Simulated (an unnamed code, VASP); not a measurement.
**One calculation of TaTe, two programs**

Contents of POSCAR:

```
TaTe
1.0
    3.4427402627      0.0000000000      0.0000000000
    0.0000000000      3.4427402627      0.0000000000
    0.0000000000      0.0000000000      3.4427402627
Ta Te
1 1
Direct
    0.5000000000      0.5000000000      0.5000000000
    0.0000000000      0.0000000000      0.0000000000
```

File INCAR.step1:

```
SYSTEM = TaTe
PREC     = Accurate       ! precision mode
ENCUT    = 520            ! plane-wave cutoff, eV
EDIFF    = 1E-5           ! SCF threshold, eV
ISMEAR   = -1             ! smearing method
SIGMA    = 0.05           ! smearing width, eV
LREAL    = .FALSE.        ! projectors in reciprocal space
LASPH    = .TRUE.         ! aspherical terms in the spheres
NELM     = 60             ! most SCF steps
ALGO     = Normal         ! electronic algorithm
ISIF     = 2              ! what is computed and relaxed
LWAVE    = .TRUE.         ! write WAVECAR
LCHARG   = .FALSE.        ! write CHGCAR
GGA      = PE             ! functional
NBANDS   = 16             ! bands
```

The input INCAR.step2:

```
SYSTEM = TaTe
PREC     = Accurate       ! precision mode
ENCUT    = 520            ! plane-wave cutoff, eV
EDIFF    = 1E-6           ! SCF threshold, eV
ISMEAR   = -1             ! smearing method
SIGMA    = 0.05           ! smearing width, eV
LREAL    = .FALSE.        ! projectors in reciprocal space
LASPH    = .TRUE.         ! aspherical terms in the spheres
NELM     = 60             ! most SCF steps
ALGO     = Normal         ! electronic algorithm
ISIF     = 2              ! what is computed and relaxed
LWAVE    = .FALSE.        ! write WAVECAR
LCHARG   = .FALSE.        ! write CHGCAR
GGA      = PE             ! functional
LHFCALC  = .TRUE.         ! exact exchange
HFSCREEN = 0.2079         ! screening, 1/A
PRECFOCK = Normal       
ISTART   = 1            
NBANDS   = 16             ! bands
```

Contents of KPOINTS:

```
regular mesh
0
G
  4 4 4
  0 0 0
```

The input input.yaml:

```yaml
crystal:
  lattice:
    - [3.4427402627, 0.0, 0.0]
    - [0.0, 3.4427402627, 0.0]
    - [0.0, 0.0, 3.4427402627]
  atoms:
    - { symbol: Ta, position: [0.5, 0.5, 0.5] }
    - { symbol: Te, position: [0.0, 0.0, 0.0] }
hamiltonian:
  xc: hse06
  pseudopotentials: { kind: paw }
kpoints:
  mp_grid: { grid: [4, 4, 4] }
scf:
  occupations: { method: fermi_dirac, width: 0.05 }
output:
  forces: true
  stress: true
  eigenvalues: true
```

Alike in both runs: task single point; functional HSE06; k mesh 4 × 4 × 4; occupations fermi-dirac, width 0.05 eV; no spin polarisation.

```csv
,VASP,unnamed code
version,VASP 6.6.1,unnamed code
potentials or method,"VASP PAW PBE potentials, release 64 (Ta_pv, Te)",unnamed-code PAW
plane-wave cutoff (eV),520,420
valence electrons in the cell,17,29
```

The unnamed code gave:

| Quantity | Value |
| --- | --- |
| gap on the k mesh at the Fermi level (eV) | none |
| pressure (GPa) | -6.9 |

Question: Which values does VASP return?

Answer: gap on the k mesh at the Fermi level (eV): none; pressure (GPa): -7.7.

A gap of «none» marks a metal or a gap that the smearing closes. VASP's potentials hold 17 valence electrons a cell and the unnamed code's 29, so a difference there can come from the potentials and not from the codes.

The k mesh is coarse, so the values compare programs but aren't converged. Spin-orbit coupling is off throughout.

How long it took:

|  | VASP | unnamed code |
| --- | --- | --- |
| wall time | not given | 10 s |
| run on | 1 core | 2 threads |
| processor | AMD EPYC 9R45 (Zen 5) | Intel Xeon at 2.7 GHz |
| launch command | `mpirun -np 1 vasp_std > vasp.out` | `dft run input.yaml --threads 2 --pin off --max-ram 5632MiB --backend cpu --events-out ev --progress --plain --runs-dir out` |

Each run was timed once on a host shared with other jobs, which can slow it. A time includes anything else that the run computed. The unnamed code was a development build. These times show the scale of the cost.
